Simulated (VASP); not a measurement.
# Na (C2/c) in VASP: a series of runs

Na is run at these levels: revPBE; tasks: single point.

All numbers are computed with VASP 6.6.1; they aren't measurements. Logs are shortened: lines on timing, memory, paths and dates and some standing lists are left out, and cuts for length are marked.

**1. The cell of the first run**

It takes space group C2/c (No. 15, monoclinic). The conventional cell has a = 3.554 Å, b = 12.200 Å, c = 3.655 Å, α = 90.00°, β = 118.64°, γ = 90.00°. Within 4.7 Å of Na (site symmetry 2) lie 14 Na at 3.55 to 4.37 Å.

**2. Single point, revPBE (34.78 Å³/atom)**

Contents of INCAR:

```
PREC = Accurate
ENCUT = 520
EDIFF = 1E-7
ISMEAR = -1
SIGMA = 0.1
LREAL = False
LASPH = True
NELM = 100
ALGO = Normal
ISIF = 2
LWAVE = False
LCHARG = False
GGA = RE
NBANDS = 14
```

Contents of KPOINTS:

```
regular mesh
0
Gamma
  11 11 11
```

Contents of POSCAR:

```
Na
1.0
   -4.3093362608      4.3175670982      1.7772354752
    4.3175670982     -4.3093362608      1.7772354752
    2.2642650781      2.2642650781     -1.7621606814
Na
2
Direct
    0.0001156605      0.9998843395      1.0000000000
    0.7498843395      0.2501156605      0.5000000000
```

Potentials or basis: VASP PAW PBE potentials, release 64 (Na_pv).

Command:

```sh
$ cat potpaw_PBE.64/Na_pv/POTCAR > POTCAR
$ mpirun -np 1 vasp_std > vasp.out
```

OUTCAR:

```text
PREC = Accurate
   ENCUT = 520
   EDIFF = 1E-7
   ISMEAR = -1
   LREAL = False
   LASPH = True
   NELM = 100
   ISIF = 2
   GGA = RE

 ion  position               nearest neighbor table
   1  0.000  1.000  0.000-
   2  0.750  0.250  0.500-

  LATTYP: Found a base centered monoclinic cell.
 ALAT       =     3.5544900099
 B/A-ratio  =     3.4323584248
 C/A-ratio  =     1.0282760604
 COS(beta)  =    -0.4792520757

  Lattice vectors:

 A1 = (  -4.3093362608,   4.3175670982,   1.7772354752)
 A2 = (   4.3175670982,  -4.3093362608,   1.7772354752)
 A3 = (   2.2642650781,   2.2642650781,  -1.7621606814)

Analysis of symmetry for initial positions (statically):
=====================================================================
 Subroutine PRICEL returns:
 Original cell was already a primitive cell.

 Routine SETGRP: Setting up the symmetry group for a
 base centered monoclinic supercell.

 Subroutine GETGRP returns: Found  4 space group operations
 (whereof  2 operations were pure point group operations)
 out of a pool of  4 trial point group operations.

The static configuration has the point symmetry C_2 .
 The point group associated with its full space group is C_2h.

Analysis of symmetry for dynamics (positions and initial velocities):
=====================================================================
 Subroutine PRICEL returns:
 Original cell was already a primitive cell.

 Routine SETGRP: Setting up the symmetry group for a
 base centered monoclinic supercell.

 Subroutine GETGRP returns: Found  4 space group operations
 (whereof  2 operations were pure point group operations)
 out of a pool of  4 trial point group operations.

The dynamic configuration has the point symmetry C_2 .
 The point group associated with its full space group is C_2h.

 Subroutine INISYM returns: Found  4 space group operations
 (whereof  2 operations are pure point group operations),
 and found     1 'primitive' translations

----------------------------------------------------------------------------------------

                                     Primitive cell

  volume of cell :      69.5567

  direct lattice vectors                    reciprocal lattice vectors
    -4.309336261  4.317567098  1.777235475     0.051319419  0.167235868  0.280829727
     4.317567098 -4.309336261  1.777235475     0.167235868  0.051319419  0.280829727
     2.264265078  2.264265078 -1.762160681     0.220424966  0.220424966 -0.001020845

  length of vectors
     6.353765072  6.353765072  3.654996984     0.330857755  0.330857755  0.311729648
[... 85 lines left out ...]
   IBRION =     -1    ionic relax: 0-MD 1-quasi-New 2-CG
   NFREE  =      0    steps in history (QN), initial steepest desc. (CG)
   ISIF   =      2    stress and relaxation
   ISYM   =      2    0-nonsym 1-usesym 2-fastsym
   POTIM  = 0.5000    time-step for ionic-motion
   TEBEG  =    0.0;   TEEND  =   0.0 temperature during run
   PSTRESS=    0.0 pullay stress
   NELECT =      14.0000    total number of electrons
   NUPDOWN=      -1.0000    fix difference up-down
   EMIN   =  10.00;   EMAX   =-10.00  energy-range for DOS
   EFERMI =   0.00;   METHOD = LEGACY
   ISMEAR =    -1;   SIGMA  =   0.10  broadening in eV -4-tet -1-fermi 0-gaus
   EFERMI_NEDOS =   21; number of points for ismear=-14 and -15
   IALGO  =     38    algorithm
   IMIX   =      4    mixing-type and parameters
     AMIX     =   0.40;   BMIX     =  1.00
     AMIX_MAG =   1.60;   BMIX_MAG =  1.00
  volume/ion in A,a.u.               =      34.78       234.70
  Fermi-wavevector in a.u.,A,eV,Ry     =   0.959411  1.813023 12.523734  0.920469
  Thomas-Fermi vector in A             =   2.088604
   LORBIT       =      0    0 simple, 1 ext, 2 COOP (PROOUT), +10 PAW based schemes
   GGA     = RE    functional components
   LHFCALC =     F    Hartree Fock is set to
   AEXX    =    0.0000 exact exchange contribution
   IVDW    =     0    specifies the selected vdW correction
   LEPSILON=     F    determine dielectric tensor
   LRPA    =     F    only Hartree local field effects (RPA)
 non-spin polarized calculation
  energy-cutoff  :      520.00
  volume of cell :       69.56
 maximum number of plane-waves:      1899
   NGX = 23   NGY = 23   NGZ = 13

 number of electron      14.0000001 magnetization

 Free energy of the ion-electron system (eV)
  ---------------------------------------------------
  ext. energy  EPLUGINS =         0.00000000
  ---------------------------------------------------
  free energy    TOTEN  =        -2.37435192 eV

  energy without entropy =       -2.34354820  energy(sigma->0) =       -2.35895006

 E-fermi :   0.6469     XC(G=0):  -6.5403

 val. band max:        0.6465105551   @ k =   0.2727  -0.0000   0.4545
 cond. band min:       0.6470726205   @ k =   0.0909   0.0909   0.4545
 fundamental gap:      0.0005620654
 Fermi energy:         0.6468626199

 k-point     1 :       0.0000    0.0000    0.0000
  band No.  band energies     occupation
      1     -24.2950      2.00000
      2     -24.2581      2.00000
      3     -24.2503      2.00000
      4     -24.2498      2.00000
      5     -24.2495      2.00000
      6     -24.2492      2.00000
      7      -2.7798      2.00000
      8       1.0288      0.04294
      9       1.5216      0.00032
     10      10.8466      0.00000
     11      11.5242      0.00000
     12      11.5593      0.00000
     13      12.2563      0.00000
     14      12.2959      0.00000
[... 377 lines left out ...]
      1     -24.2914      2.00000
      2     -24.2578      2.00000
      3     -24.2528      2.00000
      4     -24.2520      2.00000
      5     -24.2493      2.00000
      6     -24.2487      2.00000
      7      -2.6414      2.00000
      8      -0.0557      1.99822
      9       2.8385      0.00000
     10       9.8252      0.00000
     11      10.9246      0.00000
     12      11.6605      0.00000
     13      12.0527      0.00000
     14      12.2919      0.00000

 [... further k-points ...]
[... 5 lines left out ...]
  --------------------------------------------------------------------------------------
  -------------------------------------------------------------------------------------
  Total        0.5133974      0.5133974      0.4399624      0.0336690     -0.0085313     -0.0085313
  in kB       11.8256525     11.8256525     10.1341437      0.7755364     -0.1965102     -0.1965102
  external PRESSURE =      11.2618162 kB  Pullay stress =       0.0000000 kB

 VOLUME and BASIS-vectors are now :
 -----------------------------------------------------------------------------
  energy-cutoff  :      520.00
  volume of cell :       69.56
      direct lattice vectors                 reciprocal lattice vectors
    -4.309336261  4.317567098  1.777235475     0.051319419  0.167235868  0.280829727
     4.317567098 -4.309336261  1.777235475     0.167235868  0.051319419  0.280829727
     2.264265078  2.264265078 -1.762160681     0.220424966  0.220424966 -0.001020845

 POSITION                                       TOTAL-FORCE (eV/Angst)
 -----------------------------------------------------------------------------------
      4.31657     -4.30834      1.77724        -0.000476      0.000476      0.000000
     -1.01948      3.29198      0.89616         0.000476     -0.000476     -0.000000
 -----------------------------------------------------------------------------------
    total drift:                               -0.000000     -0.000000      0.000000

  FREE ENERGIE OF THE ION-ELECTRON SYSTEM (eV)
  ---------------------------------------------------
  free  energy   TOTEN  =        -2.3743519151 eV

  energy  without entropy=       -2.3435481961  energy(sigma->0) =       -2.35895006
```

OSZICAR:

```text
N       E                     dE             d eps       ncg     rms          rms(c)
DAV:   1     0.102989760518E+03    0.10299E+03   -0.75898E+03 10272   0.970E+02
DAV:   2     0.179453541164E+01   -0.10120E+03   -0.99994E+02 10590   0.283E+02
DAV:   3    -0.231311420046E+01   -0.41076E+01   -0.41035E+01 12870   0.649E+01
DAV:   4    -0.237159119978E+01   -0.58477E-01   -0.58474E-01 11384   0.830E+00
DAV:   5    -0.237297145799E+01   -0.13803E-02   -0.13802E-02 13128   0.130E+00    0.336E-01
DAV:   6    -0.237405241782E+01   -0.10810E-02   -0.93721E-04 11694   0.364E-01    0.223E-01
DAV:   7    -0.237434808382E+01   -0.29567E-03   -0.17743E-03 14004   0.468E-01    0.878E-03
DAV:   8    -0.237435028366E+01   -0.21998E-05   -0.13313E-05 12492   0.417E-02    0.369E-03
DAV:   9    -0.237435193797E+01   -0.16543E-05   -0.13836E-06 12288   0.115E-02    0.104E-03
DAV:  10    -0.237435191510E+01    0.22872E-07   -0.26339E-07 11622   0.797E-03
   1 F= -.23743519E+01 E0= -.23589501E+01  d E =-.308037E-01
```

stdout:

```text
POSCAR found type information on POSCAR Na
 POSCAR found :  1 types and       2 ions
 scaLAPACK will be used
 -----------------------------------------------------------------------------
|                                                                             |
|                                                                             |
|     You enforced a specific xc type in the INCAR file but a different       |
|     I HOPE YOU KNOW WHAT YOU ARE DOING!                                     |
|                                                                             |
 -----------------------------------------------------------------------------

 LDA part: xc-table for (Slater+PW92), standard interpolation
 POSCAR, INCAR and KPOINTS ok, starting setup
 FFT: planning ... GRIDC
 FFT: planning ... GRID_SOFT
 FFT: planning ... GRID
 WAVECAR not read
 entering main loop
```

It took 5.7 min on 1 thread of Intel Xeon Platinum 8259CL at 2.50GHz (Skylake/Cascade Lake), shared host; peak memory 0.41 GiB.

Results:

* Free energy: -2.3744 eV
* Pressure: 1.1 GPa
* Band gap on the k mesh: zero (bands 7 and 8 overlap by 3.99 eV)

Levels at points of the mesh, in eV from the Fermi level:
```tsv
k point	band 4	band 5	band 6	band 7	band 8	band 9	band 10	band 11
(0.00, 0.00, 0.00)	-24.90	-24.90	-24.90	-3.43	0.38	0.87	10.20	10.88
```

Caveat: the PAW data sets were made with another functional, which shifts forces and pressure a little.

**3. Single point, revPBE (36.36 Å³/atom)**

This run uses another cell than the first one, of 36.36 Å³/atom.

Contents of INCAR:

```
ALGO = Normal ; EDIFF = 1E-6
ENCUT = 520 ; GGA = RE
ISIF = 2 ; ISMEAR = -1
LASPH = True ; LCHARG = False
LREAL = False ; LWAVE = False
NBANDS = 14 ; NELM = 60
PREC = Accurate ; SIGMA = 0.1
```

Contents of KPOINTS:

```
k-points
0
Gamma
  11 11 11
```

Contents of POSCAR:

```
Na
1.0
   -4.3736641963      4.3820179002      1.8037652891
    4.3820179002     -4.3736641963      1.8037652891
    2.2980650624      2.2980650624     -1.7884654652
Na
2
Direct
    0.0001156605      0.9998843395      1.0000000000
    0.7498843395      0.2501156605      0.5000000000
```

Potentials or basis: VASP PAW PBE potentials, release 64 (Na_pv).

Command:

```sh
$ cat potpaw_PBE.64/Na_pv/POTCAR > POTCAR
$ mpirun -np 1 vasp_std > vasp.out
```

Run time: 5.2 min. Hardware: 1 thread of Intel Xeon Platinum 8259CL at 2.50GHz (Skylake/Cascade Lake), shared host; peak memory 0.42 GiB.

It converged, with:

```yaml
Free_energy: -2.3924 eV
Pressure: 0.7 GPa
Band_gap_on_the_k_mesh: zero (bands 7 and 8 overlap by 3.89 eV)
```

Stress tensor (GPa, compression positive):
```
 0.73  0.07 -0.02
 0.07  0.73 -0.02
-0.02 -0.02  0.58
```

Levels at points of the mesh, in eV from the Fermi level:
```
           k point  band 5  band 6  band 7  band 8  band 9  band 10
(0.00, 0.00, 0.00)  -24.93  -24.93   -3.33    0.38    0.83     9.96
```

Caveat: the PAW data sets were made with another functional, which shifts forces and pressure a little.

**4. Single point, revPBE**

This run uses another cell than the first one, of 39.52 Å³/atom.

Contents of INCAR:

```
ALGO = Normal ; EDIFF = 1E-6
ENCUT = 520 ; GGA = RE
ISIF = 2 ; ISMEAR = -1
ISYM = 0 ; LASPH = T
LCHARG = F ; LREAL = F
LWAVE = F ; NBANDS = 14
NELM = 100 ; PREC = Accurate
SIGMA = 0.1
```

Contents of KPOINTS:

```
k-points
0
Gamma
  10 10 7
```

Contents of POSCAR:

```
Na
1.0
   -4.4969303352      4.5055194775      1.8546021098
    4.5055194775     -4.4969303352      1.8546021098
    2.3628330908      2.3628330908     -1.8388710800
Na
2
Direct
    0.0001156605      0.9998843395      1.0000000000
    0.7498843395      0.2501156605      0.5000000000
```

Command:

```sh
$ cat potpaw_PBE.64/Na_pv/POTCAR > POTCAR
$ mpirun -np 1 vasp_std > vasp.out
```

Wall time 6.2 min (1 thread of Intel Xeon Platinum 8259CL at 2.50GHz (Skylake/Cascade Lake), shared host); peak memory 0.44 GiB.

The run converged. Its results:

- Free energy: -2.4097 eV
- Pressure: 0.0 GPa
- Band gap on the k mesh: zero (bands 7 and 8 overlap by 3.66 eV)

Levels at points of the mesh, in eV from the Fermi level:
| k point | band 3 | band 4 | band 5 | band 6 | band 7 | band 8 | band 9 | band 10 | band 11 | band 12 |
| --- | --- | --- | --- | --- | --- | --- | --- | --- | --- | --- |
| (0.00, 0.00, 0.00) | -25.00 | -25.00 | -25.00 | -25.00 | -3.16 | 0.38 | 0.75 | 9.50 | 10.00 | 10.14 |
| (0.50, 0.00, 0.00) | -25.01 | -25.01 | -25.00 | -25.00 | 0.48 | 0.75 | 2.24 | 2.60 | 5.76 | 5.91 |
| (0.00, 0.50, 0.00) | -25.01 | -25.01 | -25.00 | -25.00 | 0.48 | 0.75 | 2.24 | 2.60 | 5.76 | 5.91 |
| (0.50, 0.50, 0.00) | -25.00 | -25.00 | -24.99 | -24.99 | -2.21 | -2.21 | 4.99 | 4.99 | 9.91 | 10.03 |

Caveat: the PAW data sets were made with another functional, which shifts forces and pressure a little.

**5. The runs side by side**

```csv
cell,k mesh,gap on the mesh (eV),pressure (GPa)
"a = 6.354, b = 6.354, c = 3.655 Å, angles 97.7, 97.7, 147.5°, 2 atoms",11 × 11 × 11,none,1.1
"a = 6.449, b = 6.449, c = 3.710 Å, angles 97.7, 97.7, 147.5°, 2 atoms",11 × 11 × 11,none,0.7
"a = 6.630, b = 6.630, c = 3.814 Å, angles 97.7, 97.7, 147.5°, 2 atoms",10 × 10 × 7,none,0.0
```

Alike in all rows: task single point; level revPBE; potentials or basis VASP PAW PBE potentials, release 64 (Na_pv); no spin polarisation; cutoff (eV) 520; smearing fermi-dirac 0.1 eV.

Caveats: the PAW data sets were made with another functional, which shifts forces and pressure a little.

Absolute energies hang on the potentials; compare differences alone.

The gap in the log of VASP goes by the Fermi energy; the results here count the filled bands.